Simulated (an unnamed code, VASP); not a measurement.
**One calculation of Na2S, two programs**

File INCAR:

```
PREC     = Accurate       # precision mode
ENCUT    = 500            # plane-wave cutoff, eV
EDIFF    = 1E-6           # SCF threshold, eV
ISMEAR   = 0              # smearing method
SIGMA    = 0.05           # smearing width, eV
LREAL    = False          # projectors in reciprocal space
LASPH    = True           # aspherical terms in the spheres
NELM     = 120            # most SCF steps
ALGO     = Normal         # electronic algorithm
ISIF     = 2              # what is computed and relaxed
LWAVE    = False          # write WAVECAR
LCHARG   = True           # write CHGCAR
GGA      = PE             # functional
LELF     = True           # ELF
LVHAR    = True         
NBANDS   = 17             # bands
GGA_COMPAT= False
```

The input KPOINTS:

```
Automatic mesh
0
Gamma
  6 6 6
```

File POSCAR:

```
Na2S
1.0
    0.0000000000      3.1324800000      3.2630000000
    3.1324800000      0.0000000000      3.2630000000
    3.1324800000      3.1324800000      0.0000000000
Na S
2 1
Direct
    0.2500000000      0.2500000000      0.2500000000
    0.7500000000      0.7500000000      0.7500000000
    0.0000000000      0.0000000000      0.0000000000
```

Input for the unnamed code:

```yaml
crystal:
  lattice:
    - [0.0, 3.13248, 3.263]
    - [3.13248, 0.0, 3.263]
    - [3.13248, 3.13248, 0.0]
  atoms:
    - { symbol: Na, position: [0.25, 0.25, 0.25] }
    - { symbol: Na, position: [0.75, 0.75, 0.75] }
    - { symbol: S, position: [0.0, 0.0, 0.0] }
basis:
  ecutwfc: 420
kpoints:
  mp_grid: { grid: [6, 6, 6] }
hamiltonian:
  xc: pbe
scf:
  occupations: { method: gaussian, width: 0.05 }
output:
  forces: true
  stress: true
  eigenvalues: true
```

Change from the starting cell: strain -0.040 along x and y, +0.000 along z, atoms carried along.

Alike in both runs: task single point; functional PBE; k mesh 6 × 6 × 6; occupations gaussian, width 0.05 eV; no spin polarisation.

|  | VASP | unnamed code |
| --- | --- | --- |
| version | VASP 6.6.1 | unnamed code |
| potentials or method | VASP PAW PBE potentials, release 64 (Na_pv, S) | scalar-relativistic, plane waves, PAW |
| plane-wave cutoff (eV) | 500 | 420 |
| valence electrons in the cell | 20 | 24 |

```tsv
	VASP	unnamed code	unnamed code less VASP
gap on the k mesh at the Fermi level (eV)	2.76	2.76	+0.003
least direct gap on the mesh (eV)	2.76	2.76	+0.003
pressure (GPa)	3.5	3.5	-0.02
traceless stress, the component that is largest in VASP (GPa)	-1.10	-1.10	-0.002
```

VASP's potentials hold 20 valence electrons a cell and the unnamed code's 24, so a difference there can come from the potentials and not from the codes.

Run times:

- unnamed code: 1.6 s of wall time on 1 thread of an Arm Neoverse V2, started by `dft run input.yaml --threads 1 --pin off --max-ram 2560MiB --backend cpu --events-out ev --progress --plain --runs-dir out`.

Each time is that of a single run on a host shared with other jobs, which can slow it. A run may also have computed things that aren't shown. The unnamed code was a development build.
